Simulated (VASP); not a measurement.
# CsCl (Fm-3m) in VASP: a series of runs

CsCl is run at these levels: PBE; tasks: single point.

All numbers are computed with VASP 6.6.1; they aren't measurements. Logs are shortened: lines on timing, memory, paths and dates and some standing lists are left out, and cuts for length are marked.

**1. The cell of the first run**

The structure is cubic, space group Fm-3m (No. 225). The conventional cell has a = 6.915 Å, b = 6.915 Å, c = 6.915 Å, α = 90.00°, β = 90.00°, γ = 90.00°. Cs (site symmetry m-3m) has 6 Cl at 3.46 Å within 4.5 Å. Cl (site symmetry m-3m) has 6 Cs at 3.46 Å within 4.5 Å.

**2. Single point, PBE (strained)**

Contents of INCAR:

```
SYSTEM = CsCl
PREC = Accurate
ENCUT = 500
EDIFF = 1E-6
ISMEAR = 0
SIGMA = 0.02
LREAL = .FALSE.
LASPH = .TRUE.
NELM = 120
ALGO = Normal
ISIF = 2
LWAVE = .FALSE.
LCHARG = .FALSE.
GGA = PE
NBANDS = 15
GGA_COMPAT = .FALSE.
```

Contents of KPOINTS:

```
regular mesh
0
G
  6 6 6
  0 0 0
```

Contents of POSCAR:

```
CsCl
1.0
    0.0000000000      3.4574553000      3.4574553000
    3.4574553000      0.0000000000      3.4574553000
    3.4574553000      3.4574553000      0.0000000000
Cs Cl
1 1
Direct
    0.0000000000      0.0000000000      0.0000000000
    0.5000000000      0.5000000000      0.5000000000
```

Potentials or basis: VASP PAW PBE potentials, release 64 (Cs_sv, Cl).

Launch:

```console
cat potpaw_PBE.64/Cs_sv/POTCAR potpaw_PBE.64/Cl/POTCAR > POTCAR
mpirun -np 1 vasp_std > vasp.out
```

OUTCAR:

```text
SYSTEM = CsCl
   PREC = Accurate
   ENCUT = 500
   EDIFF = 1E-6
   ISMEAR = 0
   LREAL = .FALSE.
   LASPH = .TRUE.
   NELM = 120
   ISIF = 2
   GGA = PE

 ion  position               nearest neighbor table
   1  0.000  0.000  0.000-
   2  0.500  0.500  0.500-

  LATTYP: Found a face centered cubic cell.
 ALAT       =     6.9149106000

  Lattice vectors:

 A1 = (   0.0000000000,   3.4574553000,   3.4574553000)
 A2 = (   3.4574553000,   0.0000000000,   3.4574553000)
 A3 = (   3.4574553000,   3.4574553000,   0.0000000000)

Analysis of symmetry for initial positions (statically):
=====================================================================
 Subroutine PRICEL returns:
 Original cell was already a primitive cell.

 Routine SETGRP: Setting up the symmetry group for a
 face centered cubic supercell.

 Subroutine GETGRP returns: Found 48 space group operations
 (whereof 48 operations were pure point group operations)
 out of a pool of 48 trial point group operations.

The static configuration has the point symmetry O_h .

Analysis of symmetry for dynamics (positions and initial velocities):
=====================================================================
 Subroutine PRICEL returns:
 Original cell was already a primitive cell.

 Routine SETGRP: Setting up the symmetry group for a
 face centered cubic supercell.

 Subroutine GETGRP returns: Found 48 space group operations
 (whereof 48 operations were pure point group operations)
 out of a pool of 48 trial point group operations.

The dynamic configuration has the point symmetry O_h .

 Subroutine INISYM returns: Found 48 space group operations
 (whereof 48 operations are pure point group operations),
 and found     1 'primitive' translations

----------------------------------------------------------------------------------------

                                     Primitive cell

  volume of cell :      82.6608

  direct lattice vectors                    reciprocal lattice vectors
     0.000000000  3.457455300  3.457455300    -0.144615029  0.144615029  0.144615029
     3.457455300  0.000000000  3.457455300     0.144615029 -0.144615029  0.144615029
     3.457455300  3.457455300  0.000000000     0.144615029  0.144615029 -0.144615029

  length of vectors
     4.889580177  4.889580177  4.889580177     0.250480579  0.250480579  0.250480579

  position of ions in fractional coordinates (direct lattice)
     0.000000000  0.000000000  0.000000000
     0.500000000  0.500000000  0.500000000

  ion indices of the primitive-cell ions
   primitive index   ion index
                 1           1
                 2           2

----------------------------------------------------------------------------------------

 KPOINTS: regular mesh

Automatic generation of k-mesh.
 Grid dimensions read from file:
 generate k-points for:    6    6    6

 Generating k-lattice:

  Cartesian coordinates                     Fractional coordinates (reciprocal lattice)
    -0.024102505  0.024102505  0.024102505     0.166666667  0.000000000  0.000000000
     0.024102505 -0.024102505  0.024102505     0.000000000  0.166666667  0.000000000
     0.024102505  0.024102505 -0.024102505     0.000000000  0.000000000  0.166666667

  Length of vectors
     0.041746763  0.041746763  0.041746763

  Shift w.r.t. Gamma in fractional coordinates (k-lattice)
     0.000000000  0.000000000  0.000000000

 Subroutine IBZKPT returns following result:
 ===========================================

 Found     16 irreducible k-points:

 Following reciprocal coordinates:
            Coordinates               Weight
  0.000000  0.000000  0.000000      1.000000
  0.166667  0.000000  0.000000      8.000000
  0.333333  0.000000  0.000000      8.000000
  0.500000  0.000000  0.000000      4.000000
  0.166667  0.166667  0.000000      6.000000
  0.333333  0.166667  0.000000     24.000000
[... 8 lines left out ...]
 -0.333333  0.333333  0.166667     24.000000
 -0.333333  0.500000  0.166667     12.000000
   k-points           NKPTS =     16   k-points in BZ     NKDIM =     16   number of bands    NBANDS=     15
   number of dos      NEDOS =    301   number of ions     NIONS =      2
   total plane-waves  NPLWV =  46656
   dimension x,y,z NGX =    36 NGY =   36 NGZ =   36
   dimension x,y,z NGXF=    72 NGYF=   72 NGZF=   72
   ions per type =               1   1
   NGX,Y,Z   is equivalent  to a cutoff of  12.24, 12.24, 12.24 a.u.
   NGXF,Y,Z  is equivalent  to a cutoff of  24.48, 24.48, 24.48 a.u.
 SYSTEM =  CsCl
   PREC   = accura    normal or accurate (medium, high low for compatibility)
   ISTART =      0    job   : 0-new  1-cont  2-samecut
   ICHARG =      2    charge: 1-file 2-atom 10-const
   ISPIN  =      1    spin polarized calculation?
   LNONCOLLINEAR =      F non collinear calculations
   LSORBIT =      F    spin-orbit coupling
   LASPH  =      T    aspherical Exc in radial PAW
   ENCUT  =  500.0 eV  36.75 Ry    6.06 a.u.   8.91  8.91  8.91*2*pi/ulx,y,z
   NELM   =    120;   NELMIN=  2; NELMDL= -5     # of ELM steps
   EDIFF  = 0.1E-05   stopping-criterion for ELM
   LREAL  =      F    real-space projection
   EDIFFG = 0.1E-04   stopping-criterion for IOM
   NSW    =      0    number of steps for IOM
   IBRION =     -1    ionic relax: 0-MD 1-quasi-New 2-CG
   NFREE  =      0    steps in history (QN), initial steepest desc. (CG)
   ISIF   =      2    stress and relaxation
   ISYM   =      2    0-nonsym 1-usesym 2-fastsym
   POTIM  = 0.5000    time-step for ionic-motion
   TEBEG  =    0.0;   TEEND  =   0.0 temperature during run
   PSTRESS=    0.0 pullay stress
   NELECT =      16.0000    total number of electrons
   NUPDOWN=      -1.0000    fix difference up-down
   EMIN   =  10.00;   EMAX   =-10.00  energy-range for DOS
   EFERMI =   0.00;   METHOD = LEGACY
   ISMEAR =     0;   SIGMA  =   0.02  broadening in eV -4-tet -1-fermi 0-gaus
   EFERMI_NEDOS =   21; number of points for ismear=-14 and -15
   IALGO  =     38    algorithm
   IMIX   =      4    mixing-type and parameters
     AMIX     =   0.40;   BMIX     =  1.00
     AMIX_MAG =   1.60;   BMIX_MAG =  1.00
  volume/ion in A,a.u.               =      41.33       278.91
  Fermi-wavevector in a.u.,A,eV,Ry     =   0.946996  1.789563 12.201730  0.896802
  Thomas-Fermi vector in A             =   2.075047
   LORBIT       =      0    0 simple, 1 ext, 2 COOP (PROOUT), +10 PAW based schemes
   GGA     = PE    functional components
   LHFCALC =     F    Hartree Fock is set to
   AEXX    =    0.0000 exact exchange contribution
   IVDW    =     0    specifies the selected vdW correction
   LEPSILON=     F    determine dielectric tensor
   LRPA    =     F    only Hartree local field effects (RPA)
 non-spin polarized calculation
 Gauss-broadening in eV      SIGMA  =   0.02
  energy-cutoff  :      500.00
  volume of cell :       82.66
 maximum number of plane-waves:      2126
   NGX = 17   NGY = 17   NGZ = 17

 number of electron      16.0000000 magnetization

 Free energy of the ion-electron system (eV)
  ---------------------------------------------------
  ext. energy  EPLUGINS =         0.00000000
  ---------------------------------------------------
  free energy    TOTEN  =        -6.61811007 eV

  energy without entropy =       -6.61811007  energy(sigma->0) =       -6.61811007

 E-fermi :  -1.2473     XC(G=0):  -7.3740

 val. band max:       -1.3912939042   @ k =   0.5000   0.5000   0.0000
 cond. band min:       3.6241720876   @ k =   0.0000   0.0000   0.0000
 fundamental gap:      5.0154659918
 Fermi energy:        -1.2473296267

 k-point     1 :       0.0000    0.0000    0.0000
  band No.  band energies     occupation
      1     -20.2771      2.00000
      2     -13.3244      2.00000
      3      -6.9882      2.00000
      4      -6.9882      2.00000
      5      -6.9882      2.00000
      6      -1.4325      2.00000
      7      -1.4325      2.00000
      8      -1.4325      2.00000
      9       3.6242      0.00000
     10       5.6437      0.00000
     11       5.6437      0.00000
     12       5.6437      0.00000
     13       6.5862      0.00000
     14       6.5862      0.00000
     15       9.5145      0.00000

 k-point     2 :       0.1667    0.0000    0.0000
  band No.  band energies     occupation
      1     -20.2668      2.00000
      2     -13.3429      2.00000
      3      -7.0175      2.00000
      4      -6.9911      2.00000
      5      -6.9911      2.00000
      6      -1.6302      2.00000
      7      -1.5353      2.00000
      8      -1.5353      2.00000
      9       4.2168      0.00000
     10       5.5403      0.00000
     11       5.9590      0.00000
     12       5.9590      0.00000
     13       7.0011      0.00000
     14       7.0011      0.00000
     15      10.4544      0.00000

 k-point     3 :       0.3333    0.0000    0.0000
  band No.  band energies     occupation
      1     -20.2461      2.00000
      2     -13.3800      2.00000
      3      -7.0760      2.00000
      4      -6.9965      2.00000
      5      -6.9965      2.00000
      6      -1.9604      2.00000
      7      -1.7276      2.00000
      8      -1.7276      2.00000
      9       5.3587      0.00000
     10       5.8101      0.00000
     11       6.7920      0.00000
     12       6.7920      0.00000
     13       8.0649      0.00000
     14       8.0649      0.00000
     15      10.7696      0.00000
[... 199 lines left out ...]
 k-point    15 :      -0.3333    0.3333    0.1667
  band No.  band energies     occupation
      1     -20.2276      2.00000
      2     -13.3674      2.00000
      3      -7.2638      2.00000
      4      -7.2467      2.00000
      5      -7.0159      2.00000
      6      -1.8789      2.00000
      7      -1.5486      2.00000
      8      -1.5175      2.00000
      9       5.5774      0.00000
     10       5.6959      0.00000
     11       7.0181      0.00000
     12       8.0129      0.00000
     13       8.5517      0.00000
     14       8.9118      0.00000
     15       9.8730      0.00000

 k-point    16 :      -0.3333    0.5000    0.1667
  band No.  band energies     occupation
      1     -20.2252      2.00000
      2     -13.3514      2.00000
      3      -7.3924      2.00000
      4      -7.2503      2.00000
      5      -7.0555      2.00000
      6      -1.7400      2.00000
      7      -1.4151      2.00000
      8      -1.4096      2.00000
      9       4.7525      0.00000
     10       6.4498      0.00000
     11       6.6222      0.00000
     12       8.1273      0.00000
     13       8.4078      0.00000
     14       9.0079      0.00000
     15      10.0557      0.00000

------------------------ aborting loop because EDIFF is reached ----------------------------------------

  FORCE on cell =-STRESS in cart. coord.  units (eV):
  Direction    XX          YY          ZZ          XY          YZ          ZX
  --------------------------------------------------------------------------------------
  -------------------------------------------------------------------------------------
  Total        0.5296310      0.5296310      0.5296310      0.0000000      0.0000000      0.0000000
  in kB       10.2655977     10.2655977     10.2655977      0.0000000      0.0000000      0.0000000
  external PRESSURE =      10.2655977 kB  Pullay stress =       0.0000000 kB

 VOLUME and BASIS-vectors are now :
 -----------------------------------------------------------------------------
  energy-cutoff  :      500.00
  volume of cell :       82.66
      direct lattice vectors                 reciprocal lattice vectors
     0.000000000  3.457455300  3.457455300    -0.144615029  0.144615029  0.144615029
     3.457455300  0.000000000  3.457455300     0.144615029 -0.144615029  0.144615029
     3.457455300  3.457455300  0.000000000     0.144615029  0.144615029 -0.144615029

 POSITION                                       TOTAL-FORCE (eV/Angst)
 -----------------------------------------------------------------------------------
      0.00000      0.00000      0.00000         0.000000     -0.000000      0.000000
      3.45746      3.45746      3.45746         0.000000      0.000000     -0.000000
 -----------------------------------------------------------------------------------
    total drift:                                0.000000      0.000000      0.000000

  FREE ENERGIE OF THE ION-ELECTRON SYSTEM (eV)
  ---------------------------------------------------
  free  energy   TOTEN  =        -6.6181100661 eV

  energy  without entropy=       -6.6181100661  energy(sigma->0) =       -6.61811007
```

It took 31 s on 1 thread of Intel Xeon 8259CL, shared host; peak memory 0.21 GiB.

What came out:

- Free energy: -6.6181 eV
- Pressure: 1.0 GPa
- Band gap on the k mesh: 5.02 eV, indirect (least direct gap 5.06 eV)

Caveat: the cell differs from its parent crystal (strained); spin-orbit coupling is left out, which moves the levels of the heavy elements. A k mesh can miss the band edges.

**3. Single point, PBE (strained)**

Contents of INCAR:

```
SYSTEM = CsCl
  PREC = Accurate
  ENCUT = 500
  EDIFF = 1E-6
  ISMEAR = 0
  SIGMA = 0.02
  LREAL = .False.
  LASPH = .True.
  NELM = 120
  ALGO = Normal
  ISIF = 2
  LWAVE = .False.
  LCHARG = .True.
  GGA = PE
  LELF = .True.
  LVHAR = .True.
  NBANDS = 15
  GGA_COMPAT = .False.
```

Contents of KPOINTS:

```
regular mesh
0
Gamma
  6 6 6
  0 0 0
```

Contents of POSCAR:

```
CsCl
1.0
    0.0000000000      3.4598772000      3.4598772000
    3.4598772000      0.0000000000      3.4598772000
    3.4598772000      3.4598772000      0.0000000000
Cs Cl
1 1
Direct
    0.0000000000      0.0000000000      0.0000000000
    0.5000000000      0.5000000000      0.5000000000
```

Potentials or basis: VASP PAW PBE potentials, release 64 (Cs_sv, Cl).

Launch:

```console
cat potpaw_PBE.64/Cs_sv/POTCAR potpaw_PBE.64/Cl/POTCAR > POTCAR
mpirun -np 1 vasp_std > vasp.out
```

Wall time 34 s (1 thread of Intel Xeon 8259CL, shared host); peak memory 0.21 GiB.

The run converged. Its results:

| Item | Value |
| --- | --- |
| Free energy | -6.6192 eV |
| Pressure | 1.0 GPa |
| Band gap on the k mesh | 5.01 eV, indirect (least direct gap 5.05 eV) |

Levels at points of the mesh, in eV from the valence-band top:
| k point | band 4 | band 5 | band 6 | band 7 | band 8 | band 9 | band 10 | band 11 | band 12 | band 13 |
| --- | --- | --- | --- | --- | --- | --- | --- | --- | --- | --- |
| (0.00, 0.00, 0.00) | -5.60 | -5.60 | -0.04 | -0.04 | -0.04 | 5.01 | 7.04 | 7.04 | 7.04 | 7.98 |
| (0.50, 0.00, 0.00) | -5.61 | -5.61 | -0.71 | -0.42 | -0.42 | 7.03 | 7.93 | 8.82 | 8.82 | 10.73 |
| (0.50, 0.50, 0.00) | -5.79 | -5.79 | -0.01 | -0.01 | 0.00 | 5.47 | 7.47 | 9.01 | 9.37 | 9.93 |

Caveat: the cell differs from its parent crystal (strained); spin-orbit coupling is left out, which moves the levels of the heavy elements. A k mesh can miss the band edges.

**4. Single point, PBE (strained)**

Contents of INCAR:

```
PREC     = Accurate       # precision mode
ENCUT    = 500            # plane-wave cutoff, eV
EDIFF    = 1E-6           # SCF threshold, eV
ISMEAR   = 0              # smearing method
SIGMA    = 0.02           # smearing width, eV
LREAL    = False          # projectors in reciprocal space
LASPH    = True           # aspherical terms in the spheres
NELM     = 120            # most SCF steps
ALGO     = Normal         # electronic algorithm
ISIF     = 2              # what is computed and relaxed
LWAVE    = False          # write WAVECAR
LCHARG   = False          # write CHGCAR
GGA      = PE             # functional
NBANDS   = 15             # bands
GGA_COMPAT= False
```

Contents of KPOINTS:

```
regular mesh
0
Gamma
  6 6 6
```

Contents of POSCAR:

```
CsCl
1.0
    0.0000000000      3.5279712000      3.5279712000
    3.5279712000      0.0000000000      3.5279712000
    3.5279712000      3.5279712000      0.0000000000
Cs Cl
1 1
Direct
    0.0000000000      0.0000000000      0.0000000000
    0.5000000000      0.5000000000      0.5000000000
```

Launch:

```console
cat potpaw_PBE.64/Cs_sv/POTCAR potpaw_PBE.64/Cl/POTCAR > POTCAR
mpirun -np 1 vasp_std > vasp.out
```

Run time: 28 s. Hardware: 1 thread of Intel Xeon 8259CL, shared host; peak memory 0.21 GiB.

It converged, with:

```
Free energy            : -6.6368 eV
Pressure               : 0.1 GPa
Band gap on the k mesh : 4.86 eV, indirect (least direct gap 4.87 eV)
```

Levels at points of the mesh, in eV from the valence-band top:
```csv
k point,band 5,band 6,band 7,band 8,band 9,band 10,band 11,band 12
"(0.00, 0.00, 0.00)",-5.71,-0.01,-0.01,-0.01,4.86,7.02,7.02,7.02
"(0.50, 0.00, 0.00)",-5.73,-0.61,-0.34,-0.34,6.89,7.73,8.64,8.64
"(0.50, 0.50, 0.00)",-5.86,-0.02,0.00,0.00,5.53,7.27,8.89,9.09
```

Caveat: the cell differs from its parent crystal (strained); spin-orbit coupling is left out, which moves the levels of the heavy elements. A k mesh can miss the band edges.

**5. The runs side by side**

```tsv
cell	gap on the mesh (eV)	pressure (GPa)
a = 4.890 Å, angles 60.0°, 2 atoms	5.02	1.0
a = 4.893 Å, angles 60.0°, 2 atoms	5.01	1.0
a = 4.989 Å, angles 60.0°, 2 atoms	4.86	0.1
```

Alike in all rows: task single point; level PBE; potentials or basis VASP PAW PBE potentials, release 64 (Cs_sv, Cl); no spin polarisation; k mesh 6 × 6 × 6; cutoff (eV) 500; smearing gaussian 0.02 eV.

Caveats: spin-orbit coupling is left out, which moves the levels of the heavy elements.

Total energies depend on the potentials used, so only differences within one code and one set of settings carry meaning.
